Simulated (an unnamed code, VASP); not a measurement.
**InO5: VASP beside the unnamed code**

```
In O
1.0
     0.00000    3.07651    3.07651
     3.07651    0.00000    3.07651
     3.07651    3.07651    0.00000
In O
1 5
Cartesian
  0.0000 0.0000 0.0000
  3.8420 2.3110 3.8420
  3.8420 3.8420 2.3110
  2.3110 2.3110 2.3110
  2.3110 3.8420 3.8420
  4.6148 4.6148 4.6148
```

Change from the starting cell: species swapped into the ErCu5 type (F-43m, No. 216).

Alike in both runs: functional PBE; k mesh 10 × 10 × 10; occupations gaussian, width 0.1 eV; collinear spin.

The unnamed code relaxed the structure, and its values are those at the end. VASP's run is a single point on that final structure, the one shown.

|  | VASP | unnamed code |
| --- | --- | --- |
| version | VASP 6.6.1 | unnamed code |
| potentials or method | VASP PAW PBE potentials, release 64 (In_d, O) | scalar-relativistic, plane waves, PAW |
| plane-wave cutoff (eV) | 520 | 420 |
| valence electrons in the cell | 43 | 43 |

|  | VASP | unnamed code | unnamed code less VASP |
| --- | --- | --- | --- |
| gap on the k mesh at the Fermi level (eV) | none | none | - |
| pressure (GPa) | -0.2 | 0.0 | +0.15 |
| rms of the force components (eV/Å) | 0.004 | 0.002 | -0.0028 |
| net moment per atom (μB) | 0.49 | 0.49 | 0.000 |
| size of the moment on the site where the two differ most (μB) | 1.04 | 1.21 | +0.170 |

Site moments also hang on the region over which each program counts them. A gap of «none» marks a metal or a gap that the smearing closes. The functional is the same, so the differences come from potentials, cutoffs and numerics.

Run times:

|  | VASP | unnamed code |
| --- | --- | --- |
| wall time | not given | 65 s |
| run on | 1 core | 1 thread |
| processor | Intel Xeon 6975P-C (Granite Rapids) | Arm Neoverse V2 |
| launch command | `mpirun -np 1 vasp_std > vasp.out` | `dft run input.yaml --threads 1 --pin off --max-ram 2560MiB --backend cpu --events-out ev --progress --plain --runs-dir out` |

Each run was timed once on a host shared with other jobs, which can slow it. The unnamed code's time covers its whole relaxation, of 4 steps. The unnamed code was a development build.
